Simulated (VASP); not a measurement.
# TiN (Fm-3m) in VASP: a series of runs

TiN is run at these levels: LDA; tasks: single point, relaxation of cell and atoms.

Program: VASP 6.6.1. These are calculated values, not measurements. Logs are shortened: lines on timing, memory, paths and dates and some standing lists are left out, and cuts for length are marked.

## (1) The cell of the first run

The structure is cubic, space group Fm-3m (No. 225). Conventional cell: a = 4.173 Å, b = 4.173 Å, c = 4.173 Å, α = 90.00°, β = 90.00°, γ = 90.00°. Within 2.8 Å of Ti (site symmetry m-3m) lie 6 N at 2.09 Å. Within 2.8 Å of N (site symmetry m-3m) lie 6 Ti at 2.09 Å.

## (2) Single point, LDA

The input, INCAR:

```
PREC     = Accurate       # precision mode
ENCUT    = 600            # plane-wave cutoff, eV
EDIFF    = 1E-6           # SCF threshold, eV
ISMEAR   = 0              # smearing method
SIGMA    = 0.1            # smearing width, eV
LREAL    = False          # projectors in reciprocal space
LASPH    = True           # aspherical terms in the spheres
NELM     = 120            # most SCF steps
ALGO     = Normal         # electronic algorithm
ISIF     = 2              # what is computed and relaxed
LWAVE    = False          # write WAVECAR
LCHARG   = False          # write CHGCAR
NBANDS   = 16             # bands
GGA_COMPAT= False
```

The input, KPOINTS:

```
regular mesh
0
Gamma
  8 8 8
```

The input, POSCAR:

```
TiN
1.0
    0.0000000000      2.0864398362      2.0864398362
    2.0864398362      0.0000000000      2.0864398362
    2.0864398362      2.0864398362      0.0000000000
Ti N
1 1
Direct
    0.0000000000      0.0000000000      0.0000000000
    0.5000000000      0.5000000000      0.5000000000
```

Potentials or basis: VASP PAW LDA potentials, release 64 (Ti_sv, N).

The run is started by

```console
$ cat potpaw_LDA.64/Ti_sv/POTCAR potpaw_LDA.64/N/POTCAR > POTCAR
$ mpirun -np 1 vasp_std > vasp.out
```

OUTCAR:

```text
PREC = Accurate
   ENCUT = 600
   EDIFF = 1E-6
   ISMEAR = 0
   LREAL = False
   LASPH = True
   NELM = 120
   ISIF = 2

 ion  position               nearest neighbor table
   1  0.000  0.000  0.000-   2 2.09   2 2.09   2 2.09   2 2.09   2 2.09   2 2.09
   2  0.500  0.500  0.500-   1 2.09   1 2.09   1 2.09   1 2.09   1 2.09   1 2.09

  LATTYP: Found a face centered cubic cell.
 ALAT       =     4.1728796724

  Lattice vectors:

 A1 = (   0.0000000000,   2.0864398362,   2.0864398362)
 A2 = (   2.0864398362,   0.0000000000,   2.0864398362)
 A3 = (   2.0864398362,   2.0864398362,   0.0000000000)

Analysis of symmetry for initial positions (statically):
=====================================================================
 Subroutine PRICEL returns:
 Original cell was already a primitive cell.

 Routine SETGRP: Setting up the symmetry group for a
 face centered cubic supercell.

 Subroutine GETGRP returns: Found 48 space group operations
 (whereof 48 operations were pure point group operations)
 out of a pool of 48 trial point group operations.

The static configuration has the point symmetry O_h .

Analysis of symmetry for dynamics (positions and initial velocities):
=====================================================================
 Subroutine PRICEL returns:
 Original cell was already a primitive cell.

 Routine SETGRP: Setting up the symmetry group for a
 face centered cubic supercell.

 Subroutine GETGRP returns: Found 48 space group operations
 (whereof 48 operations were pure point group operations)
 out of a pool of 48 trial point group operations.

The dynamic configuration has the point symmetry O_h .

 Subroutine INISYM returns: Found 48 space group operations
 (whereof 48 operations are pure point group operations),
 and found     1 'primitive' translations

----------------------------------------------------------------------------------------

                                     Primitive cell

  volume of cell :      18.1655

  direct lattice vectors                    reciprocal lattice vectors
     0.000000000  2.086439836  2.086439836    -0.239642664  0.239642664  0.239642664
     2.086439836  0.000000000  2.086439836     0.239642664 -0.239642664  0.239642664
     2.086439836  2.086439836  0.000000000     0.239642664  0.239642664 -0.239642664

  length of vectors
     2.950671513  2.950671513  2.950671513     0.415073269  0.415073269  0.415073269

[... 79 lines left out ...]
   NELM   =    120;   NELMIN=  2; NELMDL= -5     # of ELM steps
   EDIFF  = 0.1E-05   stopping-criterion for ELM
   LREAL  =      F    real-space projection
   EDIFFG = 0.1E-04   stopping-criterion for IOM
   NSW    =      0    number of steps for IOM
   IBRION =     -1    ionic relax: 0-MD 1-quasi-New 2-CG
   NFREE  =      0    steps in history (QN), initial steepest desc. (CG)
   ISIF   =      2    stress and relaxation
   ISYM   =      2    0-nonsym 1-usesym 2-fastsym
   POTIM  = 0.5000    time-step for ionic-motion
   TEBEG  =    0.0;   TEEND  =   0.0 temperature during run
   PSTRESS=    0.0 pullay stress
   NELECT =      17.0000    total number of electrons
   NUPDOWN=      -1.0000    fix difference up-down
   EMIN   =  10.00;   EMAX   =-10.00  energy-range for DOS
   EFERMI =   0.00;   METHOD = LEGACY
   ISMEAR =     0;   SIGMA  =   0.10  broadening in eV -4-tet -1-fermi 0-gaus
   EFERMI_NEDOS =   21; number of points for ismear=-14 and -15
   IALGO  =     38    algorithm
   IMIX   =      4    mixing-type and parameters
     AMIX     =   0.40;   BMIX     =  1.00
     AMIX_MAG =   1.60;   BMIX_MAG =  1.00
  volume/ion in A,a.u.               =       9.08        61.29
  Fermi-wavevector in a.u.,A,eV,Ry     =   1.601309  3.026036 34.887951  2.564192
  Thomas-Fermi vector in A             =   2.698308
   LORBIT       =      0    0 simple, 1 ext, 2 COOP (PROOUT), +10 PAW based schemes
   GGA     = CA    functional components
   LHFCALC =     F    Hartree Fock is set to
   AEXX    =    0.0000 exact exchange contribution
   IVDW    =     0    specifies the selected vdW correction
   LEPSILON=     F    determine dielectric tensor
   LRPA    =     F    only Hartree local field effects (RPA)
 non-spin polarized calculation
 Gauss-broadening in eV      SIGMA  =   0.10
  energy-cutoff  :      600.00
  volume of cell :       18.17
 maximum number of plane-waves:       620
   NGX = 11   NGY = 11   NGZ = 11

 number of electron      16.9999996 magnetization

 Free energy of the ion-electron system (eV)
  ---------------------------------------------------
  ext. energy  EPLUGINS =         0.00000000
  ---------------------------------------------------
  free energy    TOTEN  =       -21.66201058 eV

  energy without entropy =      -21.65358593  energy(sigma->0) =      -21.65779826

 E-fermi :  11.8721     XC(G=0): -13.6422

 val. band max:       11.8651116761   @ k =   0.3750   0.1250   0.0000
 cond. band min:      11.8968022279   @ k =  -0.3750   0.3750   0.1250
 fundamental gap:      0.0316905517
 Fermi energy:        11.8720801815

 k-point     1 :       0.0000    0.0000    0.0000
  band No.  band energies     occupation
      1     -45.2090      2.00000
      2     -21.5258      2.00000
      3     -21.5258      2.00000
      4     -21.5258      2.00000
      5      -5.2773      2.00000
      6       9.7892      2.00000
[... 433 lines left out ...]
      3     -21.7916      2.00000
      4     -21.6599      2.00000
      5      -2.9230      2.00000
      6       4.5034      2.00000
[... 8 lines left out ...]
     15      25.1636      0.00000
     16      26.1847      0.00000

 [... further k-points ...]

------------------------ aborting loop because EDIFF is reached ----------------------------------------

  FORCE on cell =-STRESS in cart. coord.  units (eV):
  Direction    XX          YY          ZZ          XY          YZ          ZX
  --------------------------------------------------------------------------------------
  -------------------------------------------------------------------------------------
  Total        0.1043148      0.1043148      0.1043148      0.0000000      0.0000000      0.0000000
  in kB        9.2004500      9.2004500      9.2004500      0.0000000      0.0000000      0.0000000
  external PRESSURE =       9.2004500 kB  Pullay stress =       0.0000000 kB

 VOLUME and BASIS-vectors are now :
 -----------------------------------------------------------------------------
  energy-cutoff  :      600.00
  volume of cell :       18.17
      direct lattice vectors                 reciprocal lattice vectors
     0.000000000  2.086439836  2.086439836    -0.239642664  0.239642664  0.239642664
     2.086439836  0.000000000  2.086439836     0.239642664 -0.239642664  0.239642664
     2.086439836  2.086439836  0.000000000     0.239642664  0.239642664 -0.239642664

 POSITION                                       TOTAL-FORCE (eV/Angst)
 -----------------------------------------------------------------------------------
      0.00000      0.00000      0.00000        -0.000000      0.000000      0.000000
      2.08644      2.08644      2.08644         0.000000     -0.000000     -0.000000
 -----------------------------------------------------------------------------------
    total drift:                                0.000000     -0.000000     -0.000000

  FREE ENERGIE OF THE ION-ELECTRON SYSTEM (eV)
  ---------------------------------------------------
  free  energy   TOTEN  =       -21.6620105813 eV

  energy  without entropy=      -21.6535859315  energy(sigma->0) =      -21.65779826
```

stdout:

```text
POSCAR found type information on POSCAR TiN
 POSCAR found :  2 types and       2 ions
 scaLAPACK will be used
 LDA part: xc-table for (Slater(with rela. corr.)+CA(PZ))
 , standard interpolation
 POSCAR, INCAR and KPOINTS ok, starting setup
 FFT: planning ... GRIDC
 FFT: planning ... GRID_SOFT
 FFT: planning ... GRID
 WAVECAR not read
 entering main loop
```

It took 13 s on 1 thread of Intel Xeon 8481C, shared host; peak memory 0.13 GiB.

Results:

```
Free energy            : -21.6620 eV
Pressure               : 0.9 GPa
Band gap on the k mesh : zero (an odd number of electrons rules out a gap without spin polarisation)
```

Caveat: an odd number of electrons without spin polarisation forces a metal; a magnetic or distorted state may lie lower.

## (3) Single point, LDA

This run uses another cell than the first one, of 9.33 Å³/atom.

The input, INCAR:

```
ALGO = Normal ; EDIFF = 1E-6
ENCUT = 600 ; GGA_COMPAT = False
ISIF = 2 ; ISMEAR = 0
LASPH = True ; LCHARG = False
LREAL = False ; LWAVE = False
NBANDS = 16 ; NELM = 120
PREC = Accurate ; SIGMA = 0.1
```

The input, KPOINTS:

```
k-points
0
Gamma
  8 8 8
```

The input, POSCAR:

```
TiN
1.0
    0.0000000000      2.1050000000      2.1050000000
    2.1050000000      0.0000000000      2.1050000000
    2.1050000000      2.1050000000      0.0000000000
Ti N
1 1
Direct
    0.0000000000      0.0000000000      0.0000000000
    0.5000000000      0.5000000000      0.5000000000
```

Potentials or basis: VASP PAW LDA potentials, release 64 (Ti_sv, N).

The run is started by

```console
$ cat potpaw_LDA.64/Ti_sv/POTCAR potpaw_LDA.64/N/POTCAR > POTCAR
$ mpirun -np 1 vasp_std > vasp.out
```

Wall time 6.7 s (1 thread of Intel Xeon 8481C, shared host); peak memory 0.13 GiB.

Results (log left out):

```yaml
Free_energy: -21.6530 eV
Pressure: -7.2 GPa
Band_gap_on_the_k_mesh: zero (an odd number of electrons rules out a gap without spin polarisation)
```

Levels at points of the mesh, in eV from the Fermi level:
```tsv
k point	band 7	band 8	band 9	band 10	band 11	band 12
(0.00, 0.00, 0.00)	-2.05	-2.05	-0.67	-0.67	-0.67	0.57
(0.50, 0.00, 0.00)	-5.61	-5.61	1.74	1.74	2.44	5.92
(0.50, 0.50, 0.00)	-3.23	-3.23	-3.21	1.68	2.47	2.47
```

Caveat: the cell stands under tension; an odd number of electrons without spin polarisation forces a metal; a magnetic or distorted state may lie lower.

## (4) Relaxation of cell and atoms, LDA

The input, INCAR:

```
SYSTEM = TiN
PREC = Accurate
ENCUT = 600
EDIFF = 1E-7
ISMEAR = 0
SIGMA = 0.1
LREAL = .False.
LASPH = .True.
NELM = 120
ALGO = Normal
ISIF = 3
LWAVE = .False.
LCHARG = .False.
GGA = CA
IBRION = 2
NSW = 100
EDIFFG = -0.002
GGA_COMPAT = .False.
NELMIN = 4
```

The input, KPOINTS:

```
Automatic mesh
0
Gamma
  18 18 18
  0 0 0
```

The input, POSCAR:

```
TiN
1.0
    0.0000000000      2.0864398362      2.0864398362
    2.0864398362      0.0000000000      2.0864398362
    2.0864398362      2.0864398362      0.0000000000
Ti N
1 1
Direct
    0.0000000000      0.0000000000      0.0000000000
    0.5000000000      0.5000000000      0.5000000000
```

Potentials or basis: VASP PAW LDA potentials, release 64 (Ti_sv, N).

The run is started by

```console
$ cat potpaw_LDA.64/Ti_sv/POTCAR potpaw_LDA.64/N/POTCAR > POTCAR
$ mpirun -np 1 vasp_std > vasp.out
```

OUTCAR:

```text
SYSTEM = TiN
   PREC = Accurate
   ENCUT = 600
   EDIFF = 1E-7
   ISMEAR = 0
   LREAL = .False.
   LASPH = .True.
   NELM = 120
   ISIF = 3
   GGA = CA
   IBRION = 2
   NSW = 100
   EDIFFG = -0.002
   NELMIN = 4

 ion  position               nearest neighbor table
   1  0.000  0.000  0.000-   2 2.09   2 2.09   2 2.09   2 2.09   2 2.09   2 2.09
   2  0.500  0.500  0.500-   1 2.09   1 2.09   1 2.09   1 2.09   1 2.09   1 2.09

  LATTYP: Found a face centered cubic cell.
 ALAT       =     4.1728796724

  Lattice vectors:

 A1 = (   0.0000000000,   2.0864398362,   2.0864398362)
 A2 = (   2.0864398362,   0.0000000000,   2.0864398362)
 A3 = (   2.0864398362,   2.0864398362,   0.0000000000)

Analysis of symmetry for initial positions (statically):
=====================================================================
 Subroutine PRICEL returns:
 Original cell was already a primitive cell.

 Routine SETGRP: Setting up the symmetry group for a
 face centered cubic supercell.

 Subroutine GETGRP returns: Found 48 space group operations
 (whereof 48 operations were pure point group operations)
 out of a pool of 48 trial point group operations.

The static configuration has the point symmetry O_h .

Analysis of symmetry for dynamics (positions and initial velocities):
=====================================================================
 Subroutine PRICEL returns:
[... 232 lines left out ...]
 Free energy of the ion-electron system (eV)
  ---------------------------------------------------
  ext. energy  EPLUGINS =         0.00000000
  ---------------------------------------------------
  free energy    TOTEN  =       -21.67383587 eV

  energy without entropy =      -21.66996786  energy(sigma->0) =      -21.67190187

 E-fermi :  11.8170     XC(G=0): -13.6302

 val. band max:       11.7818460465   @ k =   0.5000   0.2222   0.0000
 cond. band min:      11.8240722200   @ k =   0.1111   0.0556   0.0000
 fundamental gap:      0.0422261734
 Fermi energy:        11.8170259547

 k-point     1 :       0.0000    0.0000    0.0000
  band No.  band energies     occupation
      1     -45.2538      2.00000
      2     -21.5722      2.00000
      3     -21.5722      2.00000
      4     -21.5722      2.00000
      5      -5.2905      2.00000
      6       9.7672      2.00000
      7       9.7672      2.00000
      8       9.7672      2.00000
      9      11.1377      2.00000
     10      11.1377      2.00000
     11      11.1377      2.00000
     12      12.4231      0.00000
[... 331 lines left out ...]
 k-point    24 :      -0.2222    0.0556    0.0000
  band No.  band energies     occupation
      1     -45.1918      2.00000
      2     -21.9592      2.00000
      3     -21.6305      2.00000
      4     -21.5934      2.00000
      5      -4.1441      2.00000
      6       6.2145      2.00000
      7       7.2388      2.00000
      8       7.5772      2.00000
      9      12.0551      0.00076
     10      12.2967      0.00000
     11      12.8186      0.00000
     12      14.9700      0.00000

 [... further k-points ...]

------------------------ aborting loop because EDIFF is reached ----------------------------------------

  FORCE on cell =-STRESS in cart. coord.  units (eV):
  Direction    XX          YY          ZZ          XY          YZ          ZX
  --------------------------------------------------------------------------------------
  -------------------------------------------------------------------------------------
  Total       -0.0017362     -0.0017362     -0.0017362      0.0000000      0.0000000     -0.0000000
  in kB       -0.1527902     -0.1527902     -0.1527902      0.0000000      0.0000000     -0.0000000
  external PRESSURE =      -0.1527902 kB  Pullay stress =       0.0000000 kB
[... 17 lines left out ...]
  FREE ENERGIE OF THE ION-ELECTRON SYSTEM (eV)
  ---------------------------------------------------
  free  energy   TOTEN  =       -21.6738358719 eV

  energy  without entropy=      -21.6699678646  energy(sigma->0) =      -21.67190187

 reached required accuracy - stopping structural energy minimisation
```

CONTCAR:

```text
TiN
   1.00000000000000
    -0.0000000000000000    2.0879800048807104    2.0879800048807104
     2.0879800048807104   -0.0000000000000000    2.0879800048807104
     2.0879800048807104    2.0879800048807104    0.0000000000000000
  Ti              N
     1     1
Direct
     0.0000000000000000    0.0000000000000000    0.0000000000000000
     0.5000000000000000    0.5000000000000000    0.5000000000000000

  0.00000000E+00  0.00000000E+00  0.00000000E+00
  0.00000000E+00  0.00000000E+00  0.00000000E+00
```

It took 79 s on 1 thread of Intel Xeon 8481C, shared host; peak memory 0.18 GiB.

Results:

```
Free energy                           : -21.6738 eV
Relaxed volume                        : 9.10 Å³/atom
Relaxed cell                          : a = 2.953 Å, b = 2.953 Å, c = 2.953 Å, α = 60.00°, β = 60.00°, γ = 60.00°
Space group after relaxing (to 0.1 Å) : Fm-3m (No. 225)
Energy gained by relaxing             : 0.0 meV/atom
Ionic steps                           : 3
Pressure after relaxing               : 0.0 GPa
Band gap on the k mesh                : zero (an odd number of electrons rules out a gap without spin polarisation)
```

Final structure:
```cif
data_structure
_symmetry_space_group_name_H-M 'P 1'
_symmetry_Int_Tables_number 1
_cell_length_a 2.9528
_cell_length_b 2.9528
_cell_length_c 2.9528
_cell_angle_alpha 60.000
_cell_angle_beta 60.000
_cell_angle_gamma 60.000
_cell_volume 18.21
loop_
_atom_site_label
_atom_site_type_symbol
_atom_site_fract_x
_atom_site_fract_y
_atom_site_fract_z
_atom_site_occupancy
Ti1 Ti 0.00000 0.00000 0.00000 1
N1 N 0.50000 0.50000 0.50000 1
```

Levels at points of the mesh, in eV from the Fermi level:
```
           k point  band 6  band 7  band 8  band 9  band 10  band 11  band 12
(0.00, 0.00, 0.00)   -2.05   -2.05   -2.05   -0.68    -0.68    -0.68     0.61
(0.50, 0.00, 0.00)   -8.34   -5.72   -5.72    1.82     1.82     2.56     6.14
(0.50, 0.50, 0.00)   -5.86   -3.30   -3.24   -3.24     1.76     2.59     2.59
```

Caveat: an odd number of electrons without spin polarisation forces a metal; a magnetic or distorted state may lie lower.

## (5) Summary

| task | cell | k mesh | gap on the mesh (eV) | pressure (GPa) |
| --- | --- | --- | --- | --- |
| single point | a = 2.951 Å, angles 60.0°, 2 atoms | 8 × 8 × 8 | none | 0.9 |
| single point | a = 2.977 Å, angles 60.0°, 2 atoms | 8 × 8 × 8 | none | -7.2 |
| relaxation of cell and atoms | relaxed from a = 2.951 Å, angles 60.0°, 2 atoms | 18 × 18 × 18 | none | 0.0 |

Alike in all rows: level LDA; potentials or basis VASP PAW LDA potentials, release 64 (Ti_sv, N); no spin polarisation; cutoff (eV) 600; smearing gaussian 0.1 eV.

Caveats: an odd number of electrons without spin polarisation forces a metal; a magnetic or distorted state may lie lower; the cell stands under tension (at least some runs).

Absolute energies hang on the potentials; compare differences alone.

The gap in the log of VASP goes by the Fermi energy; the results here count the filled bands.